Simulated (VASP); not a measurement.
# CoMo (P-6m2) in VASP: notebook, part 3 of 3

VASP 6.6.1. Earlier steps stand in the parts before.

### 6 Single point, LDA, collinear spin, ferromagnetic start (15.52 Å³/atom)

This run uses another cell than the first one, of 15.52 Å³/atom.

File INCAR:

```
PREC = Accurate
ENCUT = 520
EDIFF = 1E-6
ISMEAR = -1
SIGMA = 0.05
LREAL = F
LASPH = T
NELM = 150
ALGO = Normal
ISIF = 2
LWAVE = F
LCHARG = F
ISPIN = 2
MAGMOM = 2 0
LORBIT = 11
LMAXMIX = 4
GGA = CA
NBANDS = 22
```

File KPOINTS:

```
Automatic mesh
0
Gamma
  14 14 8
```

File POSCAR:

```
CoMo
1.0
    2.8477890811      0.0000000000      0.0000000000
   -1.4238945405      2.4662576888      0.0000000000
    0.0000000000      0.0000000000      4.4209203655
Co Mo
1 1
Direct
    0.6666666667      0.3333333333      0.5000000000
    0.3333333333      0.6666666667      0.0000000000
```

Potentials or basis: VASP PAW LDA potentials, release 64 (Co, Mo_sv).

Launch:

```bash
$ cat potpaw_LDA.64/Co/POTCAR potpaw_LDA.64/Mo_sv/POTCAR > POTCAR
$ mpirun -np 1 vasp_std > vasp.out
```

OUTCAR:

```text
PREC = Accurate
   ENCUT = 520
   EDIFF = 1E-6
   ISMEAR = -1
   LREAL = F
   LASPH = T
   NELM = 150
   ISIF = 2
   ISPIN = 2
   LORBIT = 11
   GGA = CA

 ion  position               nearest neighbor table
   1  0.667  0.333  0.500-   2 2.75   2 2.75   2 2.75   2 2.75   2 2.75   2 2.75
   2  0.333  0.667  0.000-   1 2.75   1 2.75   1 2.75   1 2.75   1 2.75   1 2.75

  LATTYP: Found a hexagonal cell.
 ALAT       =     2.8477890811
 C/A-ratio  =     1.5524044231

  Lattice vectors:

 A1 = (   2.8477890811,   0.0000000000,   0.0000000000)
 A2 = (  -1.4238945405,   2.4662576888,   0.0000000000)
 A3 = (   0.0000000000,   0.0000000000,   4.4209203655)

Analysis of symmetry for initial positions (statically):
=====================================================================
 Subroutine PRICEL returns:
 Original cell was already a primitive cell.

 Routine SETGRP: Setting up the symmetry group for a
 hexagonal supercell.

 Subroutine GETGRP returns: Found 12 space group operations
 (whereof 12 operations were pure point group operations)
 out of a pool of 24 trial point group operations.

The static configuration has the point symmetry D_3h.

Analysis of symmetry for dynamics (positions and initial velocities):
=====================================================================
 Subroutine PRICEL returns:
 Original cell was already a primitive cell.

 Routine SETGRP: Setting up the symmetry group for a
 hexagonal supercell.

 Subroutine GETGRP returns: Found 12 space group operations
 (whereof 12 operations were pure point group operations)
 out of a pool of 24 trial point group operations.

The dynamic configuration has the point symmetry D_3h.

Analysis of structural, dynamic, and magnetic symmetry:
=====================================================================
 Subroutine PRICEL returns:
 Original cell was already a primitive cell.

 Routine SETGRP: Setting up the symmetry group for a
 hexagonal supercell.

 Subroutine GETGRP returns: Found 12 space group operations
 (whereof 12 operations were pure point group operations)
 out of a pool of 24 trial point group operations.

The overall configuration has the point symmetry D_3h.

 Subroutine INISYM returns: Found 12 space group operations
 (whereof 12 operations are pure point group operations),
 and found     1 'primitive' translations

----------------------------------------------------------------------------------------

                                     Primitive cell

  volume of cell :      31.0498

  direct lattice vectors                    reciprocal lattice vectors
     2.847789081  0.000000000  0.000000000     0.351149601  0.202736317  0.000000000
    -1.423894541  2.466257689  0.000000000     0.000000000  0.405472634  0.000000000
     0.000000000  0.000000000  4.420920365     0.000000000  0.000000000  0.226197243

  length of vectors
     2.847789081  2.847789081  4.420920365     0.405472634  0.405472634  0.226197243

  position of ions in fractional coordinates (direct lattice)
     0.666666667  0.333333333  0.500000000
     0.333333333  0.666666667  0.000000000

  ion indices of the primitive-cell ions
[... 59 lines left out ...]
   total plane-waves  NPLWV =  20736
   dimension x,y,z NGX =    24 NGY =   24 NGZ =   36
   dimension x,y,z NGXF=    48 NGYF=   48 NGZF=   72
   ions per type =               1   1
   NGX,Y,Z   is equivalent  to a cutoff of  14.01, 14.01, 13.54 a.u.
   NGXF,Y,Z  is equivalent  to a cutoff of  28.02, 28.02, 27.08 a.u.
 SYSTEM =  unknown system
   PREC   = accura    normal or accurate (medium, high low for compatibility)
   ISTART =      0    job   : 0-new  1-cont  2-samecut
   ICHARG =      2    charge: 1-file 2-atom 10-const
   ISPIN  =      2    spin polarized calculation?
   LNONCOLLINEAR =      F non collinear calculations
   LSORBIT =      F    spin-orbit coupling
   LASPH  =      T    aspherical Exc in radial PAW
   ENCUT  =  520.0 eV  38.22 Ry    6.18 a.u.   5.30  5.30  8.22*2*pi/ulx,y,z
   NELM   =    150;   NELMIN=  2; NELMDL= -5     # of ELM steps
   EDIFF  = 0.1E-05   stopping-criterion for ELM
   LREAL  =      F    real-space projection
   EDIFFG = 0.1E-04   stopping-criterion for IOM
   NSW    =      0    number of steps for IOM
   IBRION =     -1    ionic relax: 0-MD 1-quasi-New 2-CG
   NFREE  =      0    steps in history (QN), initial steepest desc. (CG)
   ISIF   =      2    stress and relaxation
   ISYM   =      2    0-nonsym 1-usesym 2-fastsym
   POTIM  = 0.5000    time-step for ionic-motion
   TEBEG  =    0.0;   TEEND  =   0.0 temperature during run
   PSTRESS=    0.0 pullay stress
   NELECT =      23.0000    total number of electrons
   NUPDOWN=      -1.0000    fix difference up-down
   EMIN   =  10.00;   EMAX   =-10.00  energy-range for DOS
   EFERMI =   0.00;   METHOD = LEGACY
   ISMEAR =    -1;   SIGMA  =   0.05  broadening in eV -4-tet -1-fermi 0-gaus
   EFERMI_NEDOS =   21; number of points for ismear=-14 and -15
   IALGO  =     38    algorithm
   IMIX   =      4    mixing-type and parameters
     AMIX     =   0.40;   BMIX     =  1.00
     AMIX_MAG =   1.60;   BMIX_MAG =  1.00
  volume/ion in A,a.u.               =      15.52       104.77
  Fermi-wavevector in a.u.,A,eV,Ry     =   1.481259  2.799174 29.852943  2.194129
  Thomas-Fermi vector in A             =   2.595192
   LORBIT       =     11    0 simple, 1 ext, 2 COOP (PROOUT), +10 PAW based schemes
   GGA     = CA    functional components
   LHFCALC =     F    Hartree Fock is set to
   AEXX    =    0.0000 exact exchange contribution
   IVDW    =     0    specifies the selected vdW correction
   LEPSILON=     F    determine dielectric tensor
   LRPA    =     F    only Hartree local field effects (RPA)
 spin polarized calculation
  energy-cutoff  :      520.00
  volume of cell :       31.05
 maximum number of plane-waves:       857
 NGX is ok and might be reduce to    24
   NGX = 11   NGY = 11   NGZ = 17

 number of electron      23.0000003 magnetization       0.5653453

 Free energy of the ion-electron system (eV)
  ---------------------------------------------------
  ext. energy  EPLUGINS =         0.00000000
  ---------------------------------------------------
  free energy    TOTEN  =       -19.10661195 eV

  energy without entropy =      -19.08631568  energy(sigma->0) =      -19.09646381

 E-fermi :   8.8709     XC(G=0): -12.7494

 val. band max:        8.8688122312   @ k =   0.2143   0.0714   0.1250
 cond. band min:       8.8741937847   @ k =   0.3571   0.2857   0.0000
 fundamental gap:      0.0053815535
 Fermi energy:         8.8708603405

 spin component 1

 k-point     1 :       0.0000    0.0000    0.0000
  band No.  band energies     occupation
      1     -51.6929      1.00000
      2     -25.9729      1.00000
      3     -25.3827      1.00000
      4     -25.3827      1.00000
      5       1.9371      1.00000
      6       4.8508      1.00000
[... 589 lines left out ...]
     21      23.1788      0.00000
     22      23.9128      0.00000

 [... further k-points ...]

 spin component 2

 k-point     1 :       0.0000    0.0000    0.0000
  band No.  band energies     occupation
      1     -51.7368      1.00000
      2     -26.0310      1.00000
      3     -25.4243      1.00000
      4     -25.4243      1.00000
      5       1.9491      1.00000
      6       4.9278      1.00000
[... 589 lines left out ...]
     21      23.2056      0.00000
     22      23.9161      0.00000

 [... further k-points ...]
[... 5 lines left out ...]
  --------------------------------------------------------------------------------------
  -------------------------------------------------------------------------------------
  Total       -7.2710115     -7.2710115     -7.1418281     -0.0000000     -0.0000000      0.0000000
  in kB     -375.1858476   -375.1858476   -368.5199579     -0.0000000     -0.0000000      0.0000000
  external PRESSURE =    -372.9638844 kB  Pullay stress =       0.0000000 kB

 VOLUME and BASIS-vectors are now :
 -----------------------------------------------------------------------------
  energy-cutoff  :      520.00
  volume of cell :       31.05
      direct lattice vectors                 reciprocal lattice vectors
     2.847789081  0.000000000  0.000000000     0.351149601  0.202736317  0.000000000
    -1.423894541  2.466257689  0.000000000     0.000000000  0.405472634  0.000000000
     0.000000000  0.000000000  4.420920365     0.000000000  0.000000000  0.226197243

 POSITION                                       TOTAL-FORCE (eV/Angst)
 -----------------------------------------------------------------------------------
      1.42389      0.82209      2.21046        -0.000000      0.000000      0.000000
     -0.00000      1.64417      0.00000         0.000000     -0.000000      0.000000
 -----------------------------------------------------------------------------------
    total drift:                                0.000000     -0.000000     -0.000000

  FREE ENERGIE OF THE ION-ELECTRON SYSTEM (eV)
  ---------------------------------------------------
  free  energy   TOTEN  =       -19.1066119464 eV

  energy  without entropy=      -19.0863156827  energy(sigma->0) =      -19.09646381

 total charge

# of ion       s       p       d       tot
------------------------------------------
    1        0.414   0.372   7.232   8.019
    2        2.360   6.145   3.779  12.284
--------------------------------------------------
tot          2.774   6.517  11.012  20.303

 magnetization (x)

# of ion       s       p       d       tot
------------------------------------------
    1       -0.002  -0.005   0.681   0.674
    2       -0.003  -0.006  -0.070  -0.080
--------------------------------------------------
tot         -0.005  -0.011   0.611   0.595
```

Run time: 2.5 min. Hardware: 1 thread of Intel Xeon Platinum 8259CL at 2.50GHz (Skylake/Cascade Lake), shared host; peak memory 0.24 GiB.

Results:

- Free energy: -19.1066 eV
- Pressure: -37.3 GPa
- Net moment: 0.57 μB per cell
- Site moments: Co +0.67; Mo -0.08 μB
- Valence electrons inside the program's atomic spheres: Co 8.02; Mo 12.28

Levels at points of the mesh, in eV from the Fermi level:
Spin up:
| k point | band 10 | band 11 | band 12 | band 13 | band 14 | band 15 |
| --- | --- | --- | --- | --- | --- | --- |
| (0.00, 0.00, 0.00) | -1.02 | -1.02 | -0.33 | -0.33 | 1.23 | 2.29 |
| (0.50, 0.00, 0.00) | -1.08 | -0.72 | -0.38 | 1.97 | 2.07 | 3.95 |
| (0.00, 0.00, 0.50) | -1.36 | -1.36 | -1.18 | 0.25 | 0.25 | 2.23 |
| (0.50, 0.00, 0.50) | -0.40 | -0.36 | 1.00 | 1.49 | 1.78 | 3.23 |
Spin down:
```tsv
k point	band 8	band 9	band 10	band 11	band 12	band 13	band 14	band 15
(0.00, 0.00, 0.00)	-0.84	-0.79	-0.53	-0.53	-0.29	-0.29	1.22	2.29
(0.50, 0.00, 0.00)	-1.26	-1.15	-0.78	-0.40	0.40	2.18	2.32	3.91
(0.00, 0.00, 0.50)	-1.23	-1.09	-1.09	-0.92	-0.92	0.48	0.48	2.24
(0.50, 0.00, 0.50)	-1.74	-0.56	0.05	0.34	0.99	1.50	1.98	3.31
```

Caveat: the cell stands under tension.

### 7 Single point, LDA (12.50 Å³/atom)

This run uses another cell than the first one, of 12.50 Å³/atom.

File INCAR:

```
PREC = Accurate
ENCUT = 690
EDIFF = 1E-6
ISMEAR = -1
SIGMA = 0.05
LREAL = F
LASPH = T
NELM = 120
ALGO = Normal
ISIF = 2
LWAVE = F
LCHARG = F
GGA = CA
NBANDS = 22
GGA_COMPAT = F
```

KPOINTS is that of step 6.

File POSCAR:

```
CoMo
1.0
    2.6492423353      0.0000000000      0.0000000000
   -1.3246211676      2.2943111632      0.0000000000
    0.0000000000      0.0000000000      4.1126955191
Co Mo
1 1
Direct
    0.6666666667      0.3333333333      0.5000000000
    0.3333333333      0.6666666667      0.0000000000
```

Potentials or basis: VASP PAW LDA potentials, release 64 (Co_sv, Mo_sv).

Launch:

```bash
$ cat potpaw_LDA.64/Co_sv/POTCAR potpaw_LDA.64/Mo_sv/POTCAR > POTCAR
$ mpirun -np 1 vasp_std > vasp.out
```

Run time: 34 s. Hardware: 1 thread of Intel Xeon 6975P-C (Granite Rapids), shared host; peak memory 0.21 GiB.

The run converged. Its results:

| Property | Result |
| --- | --- |
| Free energy | -20.0059 eV |
| Pressure | 0.0 GPa |
| Band gap on the k mesh | zero (an odd number of electrons rules out a gap without spin polarisation) |

Stress tensor (GPa, compression positive):
```
 0.02  0.00  0.00
 0.00  0.02  0.00
 0.00  0.00 -0.14
```

Levels at points of the mesh, in eV from the Fermi level:
```tsv
k point	band 12	band 13	band 14	band 15	band 16	band 17	band 18	band 19	band 20	band 21
(0.00, 0.00, 0.00)	-1.53	-1.33	-1.02	-1.02	-0.53	-0.53	1.62	3.08	3.08	10.95
(0.50, 0.00, 0.00)	-1.97	-1.53	-1.21	-0.80	0.12	2.89	3.08	5.32	7.81	10.62
(0.00, 0.00, 0.50)	-1.69	-1.69	-1.66	-1.66	-1.64	0.46	0.46	3.03	3.03	13.81
(0.50, 0.00, 0.50)	-2.75	-1.08	-0.23	0.07	1.24	2.13	2.25	4.49	5.33	9.31
```

Caveat: the run has no spin polarisation. Spin polarisation is off, so any magnetic state and its effect on volume and gap are missing.

### 8 The runs side by side

```csv
potentials or basis,spin,cell,cutoff (eV),gap on the mesh (eV),pressure (GPa),moment (μB)
"VASP PAW LDA potentials, release 64 (Co, Mo_sv)","collinear, ferromagnetic start","a = 2.695, b = 2.695, c = 4.184 Å, angles 90.0, 90.0, 120.0°, 2 atoms",520,none,-12.6,0.32
"VASP PAW LDA potentials, release 64 (Co, Mo_sv)","collinear, ferromagnetic start","a = 2.739, b = 2.739, c = 4.252 Å, angles 90.0, 90.0, 120.0°, 2 atoms",520,none,-22.2,0.41
"VASP PAW LDA potentials, release 64 (Co, Mo_sv)","collinear, ferromagnetic start","a = 2.782, b = 2.782, c = 4.319 Å, angles 90.0, 90.0, 120.0°, 2 atoms",520,none,-29.6,0.47
"VASP PAW LDA potentials, release 64 (Co, Mo_sv)","collinear, ferromagnetic start","a = 2.848, b = 2.848, c = 4.421 Å, angles 90.0, 90.0, 120.0°, 2 atoms",520,none,-37.3,0.57
"VASP PAW LDA potentials, release 64 (Co_sv, Mo_sv)",off,"a = 2.649, b = 2.649, c = 4.113 Å, angles 90.0, 90.0, 120.0°, 2 atoms",690,none,0.0,-
```

Alike in all rows: task single point; level LDA; k mesh 14 × 14 × 8; smearing fermi-dirac 0.05 eV.

Caveats: the cell stands under tension (at least some runs).

Total energies depend on the potentials used, so only differences within one code and one set of settings carry meaning.
